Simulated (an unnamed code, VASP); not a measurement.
**Sc3ReBi: VASP beside the unnamed code**

```
Sc Re Bi
1.0
     5.22555    0.00000    0.00000
     0.00000    5.22555    0.00000
     0.00000    0.00000    5.22555
Sc Re Bi
3 1 1
Direct
  0.00000 0.50000 0.50000
  0.50000 0.00000 0.50000
  0.50000 0.50000 0.00000
  0.00000 0.00000 0.00000
  0.50000 0.50000 0.50000
```

Alike in both runs: functional r2SCAN; k mesh 8 × 8 × 8; occupations gaussian, width 0.1 eV; no spin polarisation.

The unnamed code relaxed the structure, and its values are those at the end. VASP's run is a single point on that final structure, the one shown.

```csv
,VASP,unnamed code
version,VASP 6.6.1,unnamed code
potentials or method,"VASP PAW PBE potentials, release 64 (Sc_sv, Re, Bi_d)","scalar-relativistic, plane waves, PAW"
plane-wave cutoff (eV),520,500
valence electrons in the cell,55,63
```

|  | VASP | unnamed code | unnamed code less VASP |
| --- | --- | --- | --- |
| gap on the k mesh at the Fermi level (eV) | none | none | - |
| pressure (GPa) | 0.2 | 0.0 | -0.22 |

VASP's potentials were made for PBE, not for r2SCAN. A gap of «none» marks a metal or a gap that the smearing closes. VASP's potentials hold 55 valence electrons a cell and the unnamed code's 63, so a difference there can come from the potentials and not from the codes.

Spin-orbit coupling is off throughout.

Cost of the runs:

- unnamed code: 68 s of wall time on 1 thread of an Arm Neoverse V1, started by `dft run input.yaml --threads 1 --pin off --max-ram 2560MiB --backend cpu --events-out ev --progress --plain --runs-dir out`.

Each time is that of a single run on a host shared with other jobs, which can slow it. The unnamed code's time covers its whole relaxation, of 2 steps. The unnamed code was a development build.
